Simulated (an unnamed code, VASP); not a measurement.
Two plane-wave programs on Si23H4O48

```
CELL_PARAMETERS angstrom
9.83160 0.00000 0.00000
-4.91580 8.51441 0.00000
0.00000 0.00000 10.81820
ATOMIC_POSITIONS crystal
Si 0.26684 0.00098 0.16347
Si 0.00285 0.27037 0.33570
Si 0.23061 0.23541 0.00010
Si 0.26535 0.99775 0.66365
Si 0.99321 0.26636 0.83503
Si 0.23231 0.22851 0.50175
Si 0.26828 0.50274 0.16721
Si 0.99978 0.76761 0.33315
Si 0.23386 0.73303 0.99665
Si 0.99892 0.76669 0.83271
Si 0.23443 0.73561 0.49762
Si 0.76924 0.00430 0.16724
Si 0.49845 0.26709 0.33264
Si 0.72664 0.23202 0.00030
Si 0.76572 0.00123 0.66690
Si 0.49457 0.26577 0.83203
Si 0.73277 0.23381 0.49924
Si 0.76517 0.50083 0.16730
Si 0.50119 0.77037 0.33205
Si 0.73508 0.73690 0.00121
Si 0.76319 0.49956 0.66634
Si 0.50465 0.76921 0.83163
Si 0.73275 0.73549 0.49969
O 0.06877 0.20662 0.44624
O 0.29612 0.36583 0.10991
O 0.14021 0.43474 0.27866
O 0.20246 0.06990 0.05539
O 0.36238 0.29444 0.39136
O 0.43070 0.13842 0.22135
O 0.06543 0.20987 0.94571
O 0.30388 0.35177 0.61665
O 0.13567 0.42902 0.77808
O 0.19971 0.05743 0.54993
O 0.35846 0.29582 0.88797
O 0.42848 0.13645 0.72173
O 0.06790 0.70632 0.44383
O 0.29912 0.86841 0.10315
O 0.13683 0.93004 0.27352
O 0.20408 0.56985 0.05801
O 0.36398 0.79940 0.38658
O 0.43429 0.64068 0.22152
O 0.06775 0.70498 0.94236
O 0.29936 0.86433 0.60902
O 0.13503 0.93004 0.77389
O 0.20585 0.56995 0.55544
O 0.35939 0.78706 0.88338
O 0.45745 0.64843 0.71430
O 0.56833 0.20467 0.44119
O 0.79072 0.36288 0.10970
O 0.63447 0.43318 0.27686
O 0.70322 0.06912 0.05732
O 0.86583 0.29920 0.39139
O 0.93374 0.14158 0.22412
O 0.56175 0.20462 0.94369
O 0.79140 0.36227 0.61097
O 0.63035 0.43231 0.77517
O 0.70537 0.06909 0.55548
O 0.85400 0.29271 0.88822
O 0.93076 0.13663 0.72449
O 0.56846 0.70787 0.44230
O 0.79902 0.86851 0.11014
O 0.63944 0.93563 0.27729
O 0.70548 0.57144 0.05743
O 0.86379 0.79712 0.38999
O 0.93059 0.63562 0.22438
O 0.56975 0.70901 0.94538
O 0.79447 0.86456 0.61073
O 0.63681 0.93933 0.77827
O 0.70413 0.56993 0.55610
O 0.86338 0.79661 0.88968
O 0.92852 0.63351 0.72462
H 0.45230 0.54777 0.72534
H 0.22975 0.35611 0.67555
H 0.30280 0.58497 0.59564
H 0.11388 0.48608 0.69795
```

Alike in both runs: task single point; functional PBE; dispersion D3(BJ); k mesh 1 × 1 × 1; occupations gaussian, width 0.02 eV; no spin polarisation.

|  | VASP | unnamed code |
| --- | --- | --- |
| version | VASP 6.6.1 | unnamed code |
| potentials or method | VASP PAW PBE potentials, release 64 (Si, O, H) | scalar-relativistic, plane waves, PAW |
| plane-wave cutoff (eV) | 520 | 420 |
| valence electrons in the cell | 384 | 384 |

The unnamed code gave:

```
gap on the k mesh at the Fermi level (eV) : 5.73
least direct gap on the mesh (eV)         : 5.73
```

Problem. What did VASP give for the same quantities?

Solution. gap on the k mesh at the Fermi level (eV): 5.72; least direct gap on the mesh (eV): 5.72.

Time and hardware:

- unnamed code: 1.9 s of wall time on 4 threads of an AMD EPYC 9R45 (Zen 5), started by `dft run input.yaml --threads 4 --pin off --max-ram 16384MiB --backend cpu --events-out ev --progress --plain --runs-dir out`.

Each run was timed once on a shared host, so it is rough. A time includes anything else that the run computed. The unnamed code was a development build. These times show the scale of the cost.
